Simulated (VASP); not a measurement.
Crystal: ZrN.

```
Zr N
1.0
     0.00000    2.29235    2.29235
     2.29235    0.00000    2.29235
     2.29235    2.29235    0.00000
Zr N
1 1
Direct
  0.00000 0.00000 0.00000
  0.50000 0.50000 0.50000
```

Base run:

| Item | Value |
| --- | --- |
| Program | VASP 6.6.1 |
| Functional | LDA |
| Potentials or basis | VASP PAW LDA potentials, release 64 (Zr_sv, N) |
| Cutoff | 600 eV |
| k mesh | 18 × 18 × 18 |
| Occupations | gaussian, width 0.15 eV |
| Spin | collinear spin |
| Starting moments | [0.625, 0.0] μB |
| Fixed moment | 0.625 μB |

Its results: pressure -7.2 GPa; site moments Zr +0.35; N +0.07 μB.

After a change of settings the same cell gave: pressure -4.9 GPa; site moments Zr +0.48; N +0.11 μB. Which change was it?
A. fixed moment from 0.625 μB to 0.125 μB; moments at the start from [0.62, 0.0] to [0.12, 0.0]
B. fixed moment from 0.625 μB to 0.5 μB; moments at the start from [0.62, 0.0] to [0.5, 0.0]
C. fixed moment from 0.625 μB to 0.875 μB; moments at the start from [0.62, 0.0] to [0.88, 0.0]

C.

Caveats: the cell stands under tension; the total moment is fixed, so each spin has its own Fermi level and the state may be an excited one.

Time and hardware: 4 timed runs behind this (LDA single point; inputs of 2 atoms) took 4.1 to 5.6 min of wall time each, on one MPI rank of virtual AMD Turin. Launch command: `mpirun -np 1 vasp_std > vasp.out`. The hosts were shared with other jobs.
